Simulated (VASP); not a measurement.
Write the native input for VASP 6.6.1 that does the following.

```yaml
Task: single point
Functional: PBE
Potentials_or_basis: VASP PAW PBE potentials, release 64 (Ca_sv, Mg, N)
Cutoff: 600 eV
k_mesh: 2 × 2 × 1
Occupations: gaussian, width 0.1 eV
Spin: no spin polarisation
Dipole_correction: no
Further_INCAR_settings: ALGO = Normal; EDIFF = 1e-06; NBANDS = 24
```

The structure of Ca2MgN2 lies in POSCAR:

```
Ca2MgN2
1.0
    3.1055337007     -1.7987363718      0.0000000000
    3.1055337007      1.7987363718      0.0000000000
   -0.0119057446      0.0000000000      8.2309665291
Ca Mg N
2 1 2
Direct
    0.6662775000      0.6662775000      0.2755630000
    0.3337225000      0.3337225000      0.7244370000
    0.0000000000      0.0000000000      0.0000000000
    0.6677860000      0.6677860000      0.8416470000
    0.3322140000      0.3322140000      0.1583530000
```

One way to write it, as run:

INCAR

```
SYSTEM = Ca2MgN2
PREC = Accurate
ENCUT = 600
EDIFF = 1E-6
ISMEAR = 0
SIGMA = 0.1
LREAL = .False.
LASPH = .True.
NELM = 120
ALGO = Normal
ISIF = 2
LWAVE = .False.
LCHARG = .False.
GGA = PE
NBANDS = 24
GGA_COMPAT = .False.
```

KPOINTS

```
regular mesh
0
Gamma
  2 2 1
  0 0 0
```

Potentials or basis: VASP PAW PBE potentials, release 64 (Ca_sv, Mg, N).

The run is started by

```sh
$ cat potpaw_PBE.64/Ca_sv/POTCAR potpaw_PBE.64/Mg/POTCAR potpaw_PBE.64/N/POTCAR > POTCAR
$ mpirun -np 1 vasp_std > vasp.out
```

It gave:

```json
{
  "Pressure": "-0.9 GPa",
  "Largest force": "0.232 eV/Å",
  "Band gap on the k mesh": "zero (bands 16 and 17 overlap by 0.36 eV)"
}
```

Caveat: the k points lie up to 1.01 Å⁻¹ apart, too coarse for converged energies, forces and pressures; semilocal functionals underestimate gaps, and a narrow one can read as zero.

Run time: 18 s on 1 thread of Intel(R) Xeon(R) Platinum 8259CL CPU @ 2.50GHz (Skylake/Cascade Lake) (shared host), peak memory 0.24 GiB.
